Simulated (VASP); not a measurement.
# Cr (P6_3/mmc) in VASP: further runs, part 2 of 2

VASP 6.6.1. Earlier steps stand in the parts before.

### 4 Single point, LDA (volume scaled by 0.92)

The input, INCAR:

```
ALGO = Normal
EDIFF = 1E-7
ENCUT = 520
ISIF = 2
ISMEAR = -1
LASPH = True
LCHARG = True
LELF = True
LREAL = False
LVHAR = True
LWAVE = False
NBANDS = 19
NELM = 60
PREC = Accurate
SIGMA = 0.1
```

The input, KPOINTS:

```
k-points
0
Gamma
  17 17 8
```

The input, POSCAR:

```
Cr
1.0
    2.3692344002      0.0000000000      0.0000000000
   -1.1846172001      2.0518171781      0.0000000000
    0.0000000000      0.0000000000      4.2262840475
Cr
2
Direct
    0.3333333333      0.6666666667      0.2500000000
    0.6666666667      0.3333333333      0.7500000000
```

Potentials or basis: VASP PAW LDA potentials, release 64 (Cr_pv).

Command:

```console
cat potpaw_LDA.64/Cr_pv/POTCAR > POTCAR
mpirun -np 1 vasp_std > vasp.out
```

OUTCAR:

```text
EDIFF = 1E-7
   ENCUT = 520
   ISIF = 2
   ISMEAR = -1
   LASPH = True
   LREAL = False
   NELM = 60
   PREC = Accurate

 ion  position               nearest neighbor table
   1  0.333  0.667  0.250-   2 2.52   2 2.52   2 2.52   2 2.52   2 2.52   2 2.52
   2  0.667  0.333  0.750-   1 2.52   1 2.52   1 2.52   1 2.52   1 2.52   1 2.52

  LATTYP: Found a hexagonal cell.
 ALAT       =     2.3692344002
 C/A-ratio  =     1.7838184551

  Lattice vectors:

 A1 = (   2.3692344002,   0.0000000000,   0.0000000000)
 A2 = (  -1.1846172001,   2.0518171781,   0.0000000000)
 A3 = (   0.0000000000,   0.0000000000,   4.2262840475)

Analysis of symmetry for initial positions (statically):
=====================================================================
 Subroutine PRICEL returns:
 Original cell was already a primitive cell.

 Routine SETGRP: Setting up the symmetry group for a
 hexagonal supercell.

 Subroutine GETGRP returns: Found 24 space group operations
 (whereof 12 operations were pure point group operations)
 out of a pool of 24 trial point group operations.

The static configuration has the point symmetry D_3d.
 The point group associated with its full space group is D_6h.

Analysis of symmetry for dynamics (positions and initial velocities):
=====================================================================
 Subroutine PRICEL returns:
 Original cell was already a primitive cell.

 Routine SETGRP: Setting up the symmetry group for a
 hexagonal supercell.

 Subroutine GETGRP returns: Found 24 space group operations
 (whereof 12 operations were pure point group operations)
 out of a pool of 24 trial point group operations.

The dynamic configuration has the point symmetry D_3d.
 The point group associated with its full space group is D_6h.

 Subroutine INISYM returns: Found 24 space group operations
 (whereof 12 operations are pure point group operations),
 and found     1 'primitive' translations

----------------------------------------------------------------------------------------

                                     Primitive cell

  volume of cell :      20.5450

  direct lattice vectors                    reciprocal lattice vectors
     2.369234400  0.000000000  0.000000000     0.422077275  0.243686428  0.000000000
    -1.184617200  2.051817178  0.000000000     0.000000000  0.487372857  0.000000000
     0.000000000  0.000000000  4.226284048     0.000000000  0.000000000  0.236614479

  length of vectors
     2.369234400  2.369234400  4.226284048     0.487372857  0.487372857  0.236614479

  position of ions in fractional coordinates (direct lattice)
     0.333333333  0.666666667  0.250000000
     0.666666667  0.333333333  0.750000000

  ion indices of the primitive-cell ions
   primitive index   ion index
                 1           1
                 2           2

----------------------------------------------------------------------------------------

 KPOINTS: k-points

Automatic generation of k-mesh.
 Grid dimensions read from file:
 generate k-points for:   17   17    8

 Generating k-lattice:

  Cartesian coordinates                     Fractional coordinates (reciprocal lattice)
     0.024828075  0.014334496  0.000000000     0.058823529  0.000000000  0.000000000
     0.000000000  0.028668992  0.000000000     0.000000000  0.058823529  0.000000000
     0.000000000  0.000000000  0.029576810     0.000000000  0.000000000  0.125000000

  Length of vectors
     0.028668992  0.028668992  0.029576810

  Shift w.r.t. Gamma in fractional coordinates (k-lattice)
     0.000000000  0.000000000  0.000000000

 Subroutine IBZKPT returns following result:
 ===========================================

 Found    165 irreducible k-points:

 Following reciprocal coordinates:
            Coordinates               Weight
  0.000000  0.000000  0.000000      1.000000
  0.058824  0.000000  0.000000      6.000000
  0.117647  0.000000  0.000000      6.000000
  0.176471  0.000000  0.000000      6.000000
  0.235294  0.000000  0.000000      6.000000
  0.294118  0.000000  0.000000      6.000000
[... 16 lines left out ...]
  0.411765  0.117647  0.000000     12.000000
  0.176471  0.176471  0.000000      6.000000
 [... further k-points ...]
   k-points           NKPTS =    165   k-points in BZ     NKDIM =    165   number of bands    NBANDS=     19
   number of dos      NEDOS =    301   number of ions     NIONS =      2
   total plane-waves  NPLWV =  10368
   dimension x,y,z NGX =    18 NGY =   18 NGZ =   32
   dimension x,y,z NGXF=    36 NGYF=   36 NGZF=   64
   ions per type =               2
   NGX,Y,Z   is equivalent  to a cutoff of  12.63, 12.63, 12.59 a.u.
   NGXF,Y,Z  is equivalent  to a cutoff of  25.26, 25.26, 25.18 a.u.
 SYSTEM =  unknown system
   PREC   = accura    normal or accurate (medium, high low for compatibility)
   ISTART =      0    job   : 0-new  1-cont  2-samecut
   ICHARG =      2    charge: 1-file 2-atom 10-const
   ISPIN  =      1    spin polarized calculation?
   LNONCOLLINEAR =      F non collinear calculations
   LSORBIT =      F    spin-orbit coupling
   LASPH  =      T    aspherical Exc in radial PAW
   ENCUT  =  520.0 eV  38.22 Ry    6.18 a.u.   4.41  4.41  7.86*2*pi/ulx,y,z
   NELM   =     60;   NELMIN=  2; NELMDL= -5     # of ELM steps
   EDIFF  = 0.1E-06   stopping-criterion for ELM
   LREAL  =      F    real-space projection
   EDIFFG = 0.1E-05   stopping-criterion for IOM
   NSW    =      0    number of steps for IOM
   IBRION =     -1    ionic relax: 0-MD 1-quasi-New 2-CG
   NFREE  =      0    steps in history (QN), initial steepest desc. (CG)
   ISIF   =      2    stress and relaxation
   ISYM   =      2    0-nonsym 1-usesym 2-fastsym
   POTIM  = 0.5000    time-step for ionic-motion
   TEBEG  =    0.0;   TEEND  =   0.0 temperature during run
   PSTRESS=    0.0 pullay stress
   NELECT =      24.0000    total number of electrons
   NUPDOWN=      -1.0000    fix difference up-down
   EMIN   =  10.00;   EMAX   =-10.00  energy-range for DOS
   EFERMI =   0.00;   METHOD = LEGACY
   ISMEAR =    -1;   SIGMA  =   0.10  broadening in eV -4-tet -1-fermi 0-gaus
   EFERMI_NEDOS =   21; number of points for ismear=-14 and -15
   IALGO  =     38    algorithm
   IMIX   =      4    mixing-type and parameters
     AMIX     =   0.40;   BMIX     =  1.00
     AMIX_MAG =   1.60;   BMIX_MAG =  1.00
  volume/ion in A,a.u.               =      10.27        69.32
  Fermi-wavevector in a.u.,A,eV,Ry     =   1.724157  3.258184 40.446271  2.972717
  Thomas-Fermi vector in A             =   2.799899
   LORBIT       =      0    0 simple, 1 ext, 2 COOP (PROOUT), +10 PAW based schemes
   GGA     = CA    functional components
   LHFCALC =     F    Hartree Fock is set to
   AEXX    =    0.0000 exact exchange contribution
   IVDW    =     0    specifies the selected vdW correction
   LEPSILON=     F    determine dielectric tensor
   LRPA    =     F    only Hartree local field effects (RPA)
 non-spin polarized calculation
  energy-cutoff  :      520.00
  volume of cell :       20.54
 maximum number of plane-waves:       592
 NGX is ok and might be reduce to    18
   NGX =  9   NGY =  9   NGZ = 15

 number of electron      24.0000013 magnetization

 Free energy of the ion-electron system (eV)
  ---------------------------------------------------
  ext. energy  EPLUGINS =         0.00000000
  ---------------------------------------------------
  free energy    TOTEN  =       -20.32115234 eV

  energy without entropy =      -20.22679942  energy(sigma->0) =      -20.27397588

 E-fermi :  12.3738     XC(G=0): -14.6781

 val. band max:       12.3736398021   @ k =   0.3529   0.0000   0.3750
 cond. band min:      12.3773847942   @ k =   0.4706   0.0000   0.2500
 fundamental gap:      0.0037449921
 Fermi energy:        12.3738436260

 k-point     1 :       0.0000    0.0000    0.0000
  band No.  band energies     occupation
      1     -30.7085      2.00000
      2     -29.5834      2.00000
      3     -29.4064      2.00000
      4     -29.4064      2.00000
      5     -29.3024      2.00000
      6     -29.3024      2.00000
[... 11 lines left out ...]
     18      15.0063      0.00000
     19      18.2411      0.00000

 k-point     2 :       0.0588    0.0000    0.0000
  band No.  band energies     occupation
      1     -30.6926      2.00000
      2     -29.5848      2.00000
      3     -29.4533      2.00000
      4     -29.4190      2.00000
      5     -29.3503      2.00000
      6     -29.3105      2.00000
[... 476 lines left out ...]
 k-point    24 :       0.1765    0.1765    0.0000
  band No.  band energies     occupation
      1     -30.3514      2.00000
      2     -30.2074      2.00000
      3     -30.1961      2.00000
      4     -29.6928      2.00000
      5     -29.6488      2.00000
      6     -29.5791      2.00000
[... 11 lines left out ...]
     18      18.2406      0.00000
     19      18.2418      0.00000

 [... further k-points ...]
[... 5 lines left out ...]
  --------------------------------------------------------------------------------------
  -------------------------------------------------------------------------------------
  Total        3.6362066      3.6362066      3.2842784      0.0000000     -0.0000000      0.0000000
  in kB      283.5657430    283.5657430    256.1209923      0.0000000     -0.0000000      0.0000000
  external PRESSURE =     274.4174928 kB  Pullay stress =       0.0000000 kB

 VOLUME and BASIS-vectors are now :
 -----------------------------------------------------------------------------
  energy-cutoff  :      520.00
  volume of cell :       20.54
      direct lattice vectors                 reciprocal lattice vectors
     2.369234400  0.000000000  0.000000000     0.422077275  0.243686428  0.000000000
    -1.184617200  2.051817178  0.000000000     0.000000000  0.487372857  0.000000000
     0.000000000  0.000000000  4.226284048     0.000000000  0.000000000  0.236614479

 POSITION                                       TOTAL-FORCE (eV/Angst)
 -----------------------------------------------------------------------------------
     -0.00000      1.36788      1.05657         0.000000      0.000000      0.000000
      1.18462      0.68394      3.16971        -0.000000     -0.000000      0.000000
 -----------------------------------------------------------------------------------
    total drift:                               -0.000000      0.000000     -0.000000

  FREE ENERGIE OF THE ION-ELECTRON SYSTEM (eV)
  ---------------------------------------------------
  free  energy   TOTEN  =       -20.3211523417 eV

  energy  without entropy=      -20.2267994222  energy(sigma->0) =      -20.27397588
```

OSZICAR:

```text
N       E                     dE             d eps       ncg     rms          rms(c)
DAV:   1     0.236637907702E+03    0.23664E+03   -0.14430E+04  6286   0.164E+03
DAV:   2    -0.152204758396E+02   -0.25186E+03   -0.24628E+03  6357   0.445E+02
DAV:   3    -0.229493350209E+02   -0.77289E+01   -0.76408E+01  6666   0.941E+01
DAV:   4    -0.230611557171E+02   -0.11182E+00   -0.11163E+00  9100   0.986E+00
DAV:   5    -0.230626308991E+02   -0.14752E-02   -0.14742E-02  6597   0.111E+00    0.169E+01
DAV:   6    -0.203896513123E+02    0.26730E+01   -0.11818E+01  6417   0.396E+01    0.169E+00
DAV:   7    -0.203481377692E+02    0.41514E-01   -0.24662E-01  6687   0.406E+00    0.922E-01
DAV:   8    -0.203216093793E+02    0.26528E-01   -0.19081E-02  8192   0.168E+00    0.232E-01
DAV:   9    -0.203211656204E+02    0.44376E-03   -0.22754E-03  6970   0.417E-01    0.700E-02
DAV:  10    -0.203211497538E+02    0.15867E-04   -0.17624E-04  7783   0.147E-01    0.196E-02
DAV:  11    -0.203211522321E+02   -0.24783E-05   -0.17342E-05  6948   0.435E-02    0.630E-03
DAV:  12    -0.203211523406E+02   -0.10853E-06   -0.16391E-06  7100   0.144E-02    0.597E-04
DAV:  13    -0.203211523417E+02   -0.10737E-08   -0.29505E-08  3854   0.216E-03
   1 F= -.20321152E+02 E0= -.20273976E+02  d E =-.943529E-01
```

It took 36 s on 1 thread of Intel Xeon Platinum 8488C (Sapphire Rapids), shared host; peak memory 0.16 GiB.

Results:

| Property | Result |
| --- | --- |
| Free energy | -20.3212 eV |
| Pressure | 27.4 GPa |
| Band gap on the k mesh | zero (band 12 reaches 13.47 eV, above the bottom of band 13 at 11.90 eV) |

Stress tensor (GPa, compression positive):
```
28.36  0.00  0.00
 0.00 28.36  0.00
 0.00  0.00 25.61
```

Caveat: the run has no spin polarisation.
